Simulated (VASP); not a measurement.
# InGaN2: single point with r2SCAN

The system is InGaN2.

```
In Ga N
1.0
     3.42180    0.00000    0.00000
    -1.71090    2.96337    0.00000
     0.00000    0.00000    5.58838
In Ga N
1 1 2
Direct
  0.00000 0.00000 0.99840
  0.66667 0.33333 0.49536
  0.66667 0.33333 0.14562
  0.00000 0.00000 0.60222
```

```json
{"Program": "VASP 6.6.1", "Task": "single point", "Functional": "r2SCAN", "Potentials or basis": "VASP PAW PBE potentials, release 64 (In_d, Ga_d, N)", "Cutoff": "660 eV", "k mesh": "6 × 6 × 3", "Occupations": "methfessel-paxton, width 0.0638 eV", "Spin": "no spin polarisation"}
```

The pressure is -7.0 GPa. The largest force is 0.114 eV/Å. The band gap on the k mesh is 0.45 eV.

Forces on the atoms (eV/Å):
```
In   0.000  0.000  0.114
Ga   0.000  0.000 -0.103
N    0.000  0.000 -0.073
N    0.000  0.000  0.062
```

Levels at points of the mesh, in eV from the valence-band top:
```tsv
k point	band 14	band 15	band 16	band 17	band 18	band 19	band 20	band 21	band 22	band 23
(0.00, 0.00, 0.00)	-1.16	-1.16	-0.29	0.00	0.00	0.45	3.52	7.90	9.42	9.42
(0.50, 0.00, 0.00)	-4.71	-3.74	-2.57	-2.01	-0.86	4.27	5.21	5.44	7.82	9.53
```

Wall time 5.1 min on 1 thread of Intel Xeon 8259CL, on a shared host, peak memory 0.23 GiB.

Caveat: the cell stands under tension; semilocal functionals underestimate gaps, and a narrow one can read as zero; the PAW data sets were made with another functional, which shifts forces and pressure a little; spin-orbit coupling is left out, which moves the levels of the heavy elements.
